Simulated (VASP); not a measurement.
# WF (R3m) in VASP: notebook

The runs below take WF through single point, with PBE, PBE+D3(BJ), PBE+D4.

All numbers are computed with VASP 6.6.1; they aren't measurements. Logs are shortened: lines on timing, memory, paths and dates and some standing lists are left out, and cuts for length are marked.

## Step 1: The cell of the first run

The structure is trigonal, space group R3m (No. 160). The conventional cell has a = 2.785 Å, b = 2.785 Å, c = 15.507 Å, α = 90.00°, β = 90.00°, γ = 120.00°. W (site symmetry 3m) has 1 F at 1.91 Å within 2.5 Å. F (site symmetry 3m) has 1 W at 1.91 Å within 2.5 Å.

## Step 2: Single point, PBE

Contents of INCAR:

```
PREC = Accurate
ENCUT = 600
EDIFF = 1E-6
ISMEAR = -1
SIGMA = 0.05
LREAL = F
LASPH = T
NELM = 120
ALGO = Normal
ISIF = 2
LWAVE = F
LCHARG = F
GGA = PE
NBANDS = 18
GGA_COMPAT = F
```

Contents of KPOINTS:

```
regular mesh
0
Gamma
  11 11 11
```

Contents of POSCAR:

```
WF
1.0
    1.3926789580      0.8040666718      5.1690291646
   -1.3926789580      0.8040666718      5.1690291646
    0.0000000000     -1.6081231474      5.1690291646
W F
1 1
Direct
    0.8141200000      0.8141200000      0.8141200000
    0.9371200000      0.9371200000      0.9371200000
```

Potentials or basis: VASP PAW PBE potentials, release 64 (W_sv, F).

Started as:

```sh
$ cat potpaw_PBE.64/W_sv/POTCAR potpaw_PBE.64/F/POTCAR > POTCAR
$ mpirun -np 1 vasp_std > vasp.out
```

OUTCAR:

```text
PREC = Accurate
   ENCUT = 600
   EDIFF = 1E-6
   ISMEAR = -1
   LREAL = F
   LASPH = T
   NELM = 120
   ISIF = 2
   GGA = PE

 ion  position               nearest neighbor table
   1  0.814  0.814  0.814-   2 1.91
   2  0.937  0.937  0.937-   1 1.91

  LATTYP: Found a trigonal (rhomboedric) cell.
 ALAT       =     5.4134037719
 COS(alpha) =     0.8676295086

  Lattice vectors:

 A1 = (   1.3926789580,   0.8040666718,   5.1690291646)
 A2 = (  -1.3926789580,   0.8040666718,   5.1690291646)
 A3 = (   0.0000000000,  -1.6081231474,   5.1690291646)

Analysis of symmetry for initial positions (statically):
=====================================================================
 Subroutine PRICEL returns:
 Original cell was already a primitive cell.

 Routine SETGRP: Setting up the symmetry group for a
 trigonal (rhombohedral) supercell.

 Subroutine GETGRP returns: Found  6 space group operations
 (whereof  6 operations were pure point group operations)
 out of a pool of 12 trial point group operations.

The static configuration has the point symmetry C_3v.

Analysis of symmetry for dynamics (positions and initial velocities):
=====================================================================
 Subroutine PRICEL returns:
 Original cell was already a primitive cell.

 Routine SETGRP: Setting up the symmetry group for a
 trigonal (rhombohedral) supercell.

 Subroutine GETGRP returns: Found  6 space group operations
 (whereof  6 operations were pure point group operations)
 out of a pool of 12 trial point group operations.

The dynamic configuration has the point symmetry C_3v.

 Subroutine INISYM returns: Found  6 space group operations
 (whereof  6 operations are pure point group operations),
 and found     1 'primitive' translations

----------------------------------------------------------------------------------------

                                     Primitive cell

  volume of cell :      34.7297

  direct lattice vectors                    reciprocal lattice vectors
     1.392678958  0.804066672  5.169029165     0.359020288  0.207280537  0.064486506
    -1.392678958  0.804066672  5.169029165    -0.359020288  0.207280537  0.064486506
     0.000000000 -1.608123147  5.169029165     0.000000000 -0.414561073  0.064486915

  length of vectors
[... 71 lines left out ...]
   NGXF,Y,Z  is equivalent  to a cutoff of  29.48, 29.48, 29.48 a.u.
 SYSTEM =  unknown system
   PREC   = accura    normal or accurate (medium, high low for compatibility)
   ISTART =      0    job   : 0-new  1-cont  2-samecut
   ICHARG =      2    charge: 1-file 2-atom 10-const
   ISPIN  =      1    spin polarized calculation?
   LNONCOLLINEAR =      F non collinear calculations
   LSORBIT =      F    spin-orbit coupling
   LASPH  =      T    aspherical Exc in radial PAW
   ENCUT  =  600.0 eV  44.10 Ry    6.64 a.u.  10.81 10.81 10.81*2*pi/ulx,y,z
   NELM   =    120;   NELMIN=  2; NELMDL= -5     # of ELM steps
   EDIFF  = 0.1E-05   stopping-criterion for ELM
   LREAL  =      F    real-space projection
   EDIFFG = 0.1E-04   stopping-criterion for IOM
   NSW    =      0    number of steps for IOM
   IBRION =     -1    ionic relax: 0-MD 1-quasi-New 2-CG
   NFREE  =      0    steps in history (QN), initial steepest desc. (CG)
   ISIF   =      2    stress and relaxation
   ISYM   =      2    0-nonsym 1-usesym 2-fastsym
   POTIM  = 0.5000    time-step for ionic-motion
   TEBEG  =    0.0;   TEEND  =   0.0 temperature during run
   PSTRESS=    0.0 pullay stress
   NELECT =      21.0000    total number of electrons
   NUPDOWN=      -1.0000    fix difference up-down
   EMIN   =  10.00;   EMAX   =-10.00  energy-range for DOS
   EFERMI =   0.00;   METHOD = LEGACY
   ISMEAR =    -1;   SIGMA  =   0.05  broadening in eV -4-tet -1-fermi 0-gaus
   EFERMI_NEDOS =   21; number of points for ismear=-14 and -15
   IALGO  =     38    algorithm
   IMIX   =      4    mixing-type and parameters
     AMIX     =   0.40;   BMIX     =  1.00
     AMIX_MAG =   1.60;   BMIX_MAG =  1.00
  volume/ion in A,a.u.               =      17.36       117.18
  Fermi-wavevector in a.u.,A,eV,Ry     =   1.384355  2.616051 26.074728  1.916438
  Thomas-Fermi vector in A             =   2.508867
   LORBIT       =      0    0 simple, 1 ext, 2 COOP (PROOUT), +10 PAW based schemes
   GGA     = PE    functional components
   LHFCALC =     F    Hartree Fock is set to
   AEXX    =    0.0000 exact exchange contribution
   IVDW    =     0    specifies the selected vdW correction
   LEPSILON=     F    determine dielectric tensor
   LRPA    =     F    only Hartree local field effects (RPA)
 non-spin polarized calculation
  energy-cutoff  :      600.00
  volume of cell :       34.73
 maximum number of plane-waves:      1197
 NGX is ok and might be reduce to    48

 number of electron      21.0000002 magnetization

 Free energy of the ion-electron system (eV)
  ---------------------------------------------------
  ext. energy  EPLUGINS =         0.00000000
  ---------------------------------------------------
  free energy    TOTEN  =       -15.81026636 eV

  energy without entropy =      -15.79905910  energy(sigma->0) =      -15.80466273

 E-fermi :   4.0130     XC(G=0): -10.3701

 val. band max:        3.9983724333   @ k =  -0.4545   0.3636   0.2727
 cond. band min:       4.0143633950   @ k =   0.1818   0.1818   0.0909
 fundamental gap:      0.0159909617
 Fermi energy:         4.0129939988

 k-point     1 :       0.0000    0.0000    0.0000
  band No.  band energies     occupation
      1     -70.2162      2.00000
      2     -34.8461      2.00000
      3     -33.6787      2.00000
      4     -33.6787      2.00000
      5     -19.8320      2.00000
      6      -2.4760      2.00000
[... 481 lines left out ...]
      5     -19.5427      2.00000
      6      -2.0207      2.00000
[... 10 lines left out ...]
     17      18.5404      0.00000
     18      19.4166      0.00000

 [... further k-points ...]
[... 5 lines left out ...]
  --------------------------------------------------------------------------------------
  -------------------------------------------------------------------------------------
  Total       -1.4519387     -1.4519376     -1.5994357      0.0000000     -0.0000011      0.0000000
  in kB      -66.9818895    -66.9818398    -73.7863257      0.0000000     -0.0000485      0.0000000
  external PRESSURE =     -69.2500183 kB  Pullay stress =       0.0000000 kB

 VOLUME and BASIS-vectors are now :
 -----------------------------------------------------------------------------
  energy-cutoff  :      600.00
  volume of cell :       34.73
      direct lattice vectors                 reciprocal lattice vectors
     1.392678958  0.804066672  5.169029165     0.359020288  0.207280537  0.064486506
    -1.392678958  0.804066672  5.169029165    -0.359020288  0.207280537  0.064486506
     0.000000000 -1.608123147  5.169029165     0.000000000 -0.414561073  0.064486915

 POSITION                                       TOTAL-FORCE (eV/Angst)
 -----------------------------------------------------------------------------------
      0.00000      0.00001     12.62463         0.000000      0.000000      0.661786
      0.00000      0.00001     14.53200         0.000000     -0.000000     -0.661786
 -----------------------------------------------------------------------------------
    total drift:                                0.000000      0.000016      0.000049

  FREE ENERGIE OF THE ION-ELECTRON SYSTEM (eV)
  ---------------------------------------------------
  free  energy   TOTEN  =       -15.8102663605 eV

  energy  without entropy=      -15.7990590971  energy(sigma->0) =      -15.80466273
```

stdout:

```text
POSCAR found type information on POSCAR W F
 POSCAR found :  2 types and       2 ions
 scaLAPACK will be used
 LDA part: xc-table for (Slater+PW92), standard interpolation
 POSCAR, INCAR and KPOINTS ok, starting setup
 FFT: planning ... GRIDC
 FFT: planning ... GRID_SOFT
 FFT: planning ... GRID
 WAVECAR not read
 entering main loop
```

Wall time 14 min (1 thread of Intel Xeon 8259CL, shared host); peak memory 0.36 GiB.

What came out:

```
Free energy            : -15.8103 eV
Pressure               : -6.9 GPa
Largest force          : 0.662 eV/Å
Band gap on the k mesh : zero (an odd number of electrons rules out a gap without spin polarisation)
```

Forces in eV/Å, atoms in the order of the input:
```
W    0.000  0.000  0.662
F    0.000  0.000 -0.662
```

Stress tensor (GPa, compression positive):
```
-6.70  0.00  0.00
 0.00 -6.70  0.00
 0.00  0.00 -7.38
```

Caveat: the cell stands under tension; spin-orbit coupling is left out, which moves the levels of the heavy elements; an odd number of electrons without spin polarisation forces a metal; a magnetic or distorted state may lie lower.

## Step 3: Single point, PBE+D3(BJ)

This run uses another cell than the first one, of 14.74 Å³/atom.

Contents of INCAR:

```
  ALGO = Normal
  EDIFF = 1E-6
  ENCUT = 520
  GGA = PE
  ISIF = 2
  ISMEAR = -1
  IVDW = 12
  LASPH = True
  LCHARG = False
  LREAL = False
  LWAVE = False
  NBANDS = 18
  NELM = 60
  PREC = Accurate
  SIGMA = 0.05
```

Contents of KPOINTS:

```
k-points
0
Gamma
  11 11 11
```

Contents of POSCAR:

```
WF
1.0
    1.3601885246      0.7853067228      4.5990041951
   -1.3601885246      0.7853067228      4.5990041951
    0.0000000000     -1.5706089097      4.5990049697
W F
1 1
Direct
    0.8070374768      0.8070374768      0.8070374768
    0.9442025232      0.9442025232      0.9442025232
```

Potentials or basis: VASP PAW PBE potentials, release 64 (W_sv, F).

Started as:

```sh
$ cat potpaw_PBE.64/W_sv/POTCAR potpaw_PBE.64/F/POTCAR > POTCAR
$ mpirun -np 1 vasp_std > vasp.out
```

OUTCAR:

```text
EDIFF = 1E-6
   ENCUT = 520
   GGA = PE
   ISIF = 2
   ISMEAR = -1
   IVDW = 12
   LASPH = True
   LREAL = False
   NELM = 60
   PREC = Accurate
 IVDW          = 12

 ion  position               nearest neighbor table
   1  0.807  0.807  0.807-   2 1.89
   2  0.944  0.944  0.944-   1 1.89

  LATTYP: Found a trigonal (rhomboedric) cell.
 ALAT       =     4.8598003105
 COS(alpha) =     0.8433280100

  Lattice vectors:

 A1 = (   1.3601885246,   0.7853067228,   4.5990041951)
 A2 = (  -1.3601885246,   0.7853067228,   4.5990041951)
 A3 = (   0.0000000000,  -1.5706089097,   4.5990049697)

Analysis of symmetry for initial positions (statically):
=====================================================================
 Subroutine PRICEL returns:
 Original cell was already a primitive cell.

 Routine SETGRP: Setting up the symmetry group for a
 trigonal (rhombohedral) supercell.

 Subroutine GETGRP returns: Found  6 space group operations
 (whereof  6 operations were pure point group operations)
 out of a pool of 12 trial point group operations.
[... 158 lines left out ...]
  free energy    TOTEN  =       -15.82380856 eV

  energy without entropy =      -15.81334809  energy(sigma->0) =      -15.81857832

 E-fermi :   5.9612     XC(G=0): -11.3674

 val. band max:        5.9454262778   @ k =  -0.2727   0.3636   0.0909
 cond. band min:       5.9771241073   @ k =   0.4545   0.3636   0.1818
 fundamental gap:      0.0316978294
 Fermi energy:         5.9611739824

 k-point     1 :       0.0000    0.0000    0.0000
  band No.  band energies     occupation
      1     -68.2044      2.00000
      2     -32.9284      2.00000
      3     -31.5546      2.00000
      4     -31.5546      2.00000
      5     -18.5704      2.00000
      6      -1.0353      2.00000
[... 481 lines left out ...]
      5     -18.2024      2.00000
      6      -0.6904      2.00000
[... 10 lines left out ...]
     17      20.8860      0.00000
     18      22.4507      0.00000

 [... further k-points ...]

------------------------ aborting loop because EDIFF is reached ----------------------------------------

 Edisp (eV)   -0.54370

 E8    (eV) :    -0.2512

  FORCE on cell =-STRESS in cart. coord.  units (eV):
  Direction    XX          YY          ZZ          XY          YZ          ZX
  --------------------------------------------------------------------------------------
  -------------------------------------------------------------------------------------
  Total       0.02156     0.02156     0.58644     0.00000     0.00000     0.00000
  in kB       1.17169     1.17169    31.87737     0.00000     0.00001     0.00000
  external pressure =       11.41 kB  Pullay stress =        0.00 kB

 VOLUME and BASIS-vectors are now :
 -----------------------------------------------------------------------------
  energy-cutoff  :      520.00
  volume of cell :       29.47
      direct lattice vectors                 reciprocal lattice vectors
     1.360188525  0.785306723  4.599004195     0.367596102  0.212231732  0.072479385
    -1.360188525  0.785306723  4.599004195    -0.367596102  0.212231732  0.072479385
     0.000000000 -1.570608910  4.599004970     0.000000000 -0.424463393  0.072479594

 POSITION                                       TOTAL-FORCE (eV/Angst)
 -----------------------------------------------------------------------------------
      0.00000      0.00000     11.13471         0.000000     -0.000000     -0.350719
      0.00000      0.00000     13.02717         0.000000      0.000000      0.350719
 -----------------------------------------------------------------------------------
    total drift:                               -0.000000      0.000000      0.000099

  FREE ENERGIE OF THE ION-ELECTRON SYSTEM (eV)
  ---------------------------------------------------
  free  energy   TOTEN  =       -16.3675048314 eV

  energy  without entropy=      -16.3570443532  energy(sigma->0) =      -16.36227459
```

OSZICAR:

```text
N       E                     dE             d eps       ncg     rms          rms(c)
DAV:   1     0.188290426623E+03    0.18829E+03   -0.12591E+04  5256   0.124E+03
DAV:   2    -0.109046682957E+02   -0.19920E+03   -0.19396E+03  5914   0.378E+02
DAV:   3    -0.170604002729E+02   -0.61557E+01   -0.61182E+01  6038   0.676E+01
DAV:   4    -0.171062396289E+02   -0.45839E-01   -0.45833E-01  6064   0.623E+00
DAV:   5    -0.171067768714E+02   -0.53724E-03   -0.53724E-03  5744   0.614E-01    0.208E+01
DAV:   6    -0.160028811717E+02    0.11039E+01   -0.27590E+00  5970   0.170E+01    0.859E+00
DAV:   7    -0.158598851015E+02    0.14300E+00   -0.45546E-01  5956   0.611E+00    0.396E+00
DAV:   8    -0.158237646442E+02    0.36120E-01   -0.98424E-02  5942   0.312E+00    0.414E-01
DAV:   9    -0.158236111228E+02    0.15352E-03   -0.63541E-03  5602   0.782E-01    0.185E-01
DAV:  10    -0.158237824671E+02   -0.17134E-03   -0.36005E-04  5868   0.176E-01    0.295E-02
DAV:  11    -0.158238071622E+02   -0.24695E-04   -0.63707E-05  5992   0.760E-02    0.243E-02
DAV:  12    -0.158238088001E+02   -0.16380E-05   -0.70526E-06  5692   0.269E-02    0.594E-03
DAV:  13    -0.158238085639E+02    0.23623E-06   -0.15103E-06  4824   0.117E-02
   1 F= -.16367505E+02 E0= -.16362275E+02  d E =-.104605E-01
```

stdout:

```text
POSCAR found type information on POSCAR W F
 POSCAR found :  2 types and       2 ions
 scaLAPACK will be used
 LDA part: xc-table for (Slater+PW92), standard interpolation
 POSCAR, INCAR and KPOINTS ok, starting setup
 FFT: planning ... GRIDC
 FFT: planning ... GRID_SOFT
 FFT: planning ... GRID
 WAVECAR not read
 entering main loop
```

Run time: 2.2 min. Hardware: 1 thread of Intel Xeon 6975P-C (Granite Rapids), shared host; peak memory 0.26 GiB.

What came out:

```
Free energy                : -16.3675 eV
Pressure                   : 1.1 GPa
Largest force              : 0.351 eV/Å
Band gap on the k mesh     : zero (an odd number of electrons rules out a gap without spin polarisation)
Dispersion energy per atom : -0.272 eV
```

Forces in eV/Å, atoms in the order of the input:
```
W    0.000  0.000 -0.351
F    0.000  0.000  0.351
```

Stress tensor (GPa, compression positive):
```
0.12 0.00 0.00
0.00 0.12 0.00
0.00 0.00 3.19
```

Caveat: spin-orbit coupling is left out, which moves the levels of the heavy elements; an odd number of electrons without spin polarisation forces a metal; a magnetic or distorted state may lie lower.

## Step 4: Single point, PBE+D4

This run uses another cell than the first one, of 14.74 Å³/atom.

Contents of INCAR:

```
SYSTEM = WF
PREC = Accurate
ENCUT = 520
EDIFF = 1E-6
ISMEAR = -1
SIGMA = 0.05
LREAL = .FALSE.
LASPH = .TRUE.
NELM = 60
ALGO = Normal
ISIF = 2
LWAVE = .FALSE.
LCHARG = .TRUE.
GGA = PE
IVDW = 13
LELF = .TRUE.
LVHAR = .TRUE.
NBANDS = 18
```

Contents of KPOINTS:

```
Automatic mesh
0
G
  11 11 11
  0 0 0
```

Contents of POSCAR:

```
WF
1.0
    1.3602383491      0.7853354894      4.6002724954
   -1.3602383491      0.7853354894      4.6002724954
    0.0000000000     -1.5706664417      4.6002732700
W F
1 1
Direct
    0.8070514417      0.8070514417      0.8070514417
    0.9441885583      0.9441885583      0.9441885583
```

Started as:

```sh
$ cat potpaw_PBE.64/W_sv/POTCAR potpaw_PBE.64/F/POTCAR > POTCAR
$ mpirun -np 1 vasp_std > vasp.out
```

Wall time 2.3 min (1 thread of Intel Xeon 6975P-C (Granite Rapids), shared host); peak memory 0.26 GiB.

Results (log left out):

| Item | Value |
| --- | --- |
| Free energy | -16.4025 eV |
| Pressure | 1.1 GPa |
| Largest force | 0.351 eV/Å |
| Band gap on the k mesh | zero (an odd number of electrons rules out a gap without spin polarisation) |
| Dispersion energy per atom | -0.289 eV |

Forces in eV/Å, atoms in the order of the input:
```
W    0.000  0.000 -0.351
F    0.000  0.000  0.351
```

Stress tensor (GPa, compression positive):
```
0.12 0.00 0.00
0.00 0.12 0.00
0.00 0.00 3.17
```

Levels at points of the mesh, in eV from the Fermi level:
```
           k point  band 7  band 8  band 9  band 10  band 11  band 12  band 13  band 14
(0.00, 0.00, 0.00)   -6.56   -4.29   -4.29    -0.21    -0.21    -0.08     3.62     3.62
```

Caveat: spin-orbit coupling is left out, which moves the levels of the heavy elements; an odd number of electrons without spin polarisation forces a metal; a magnetic or distorted state may lie lower.

(Part 1 of 2 ends here.)

The gap in the log of VASP goes by the Fermi energy; the results here count the filled bands.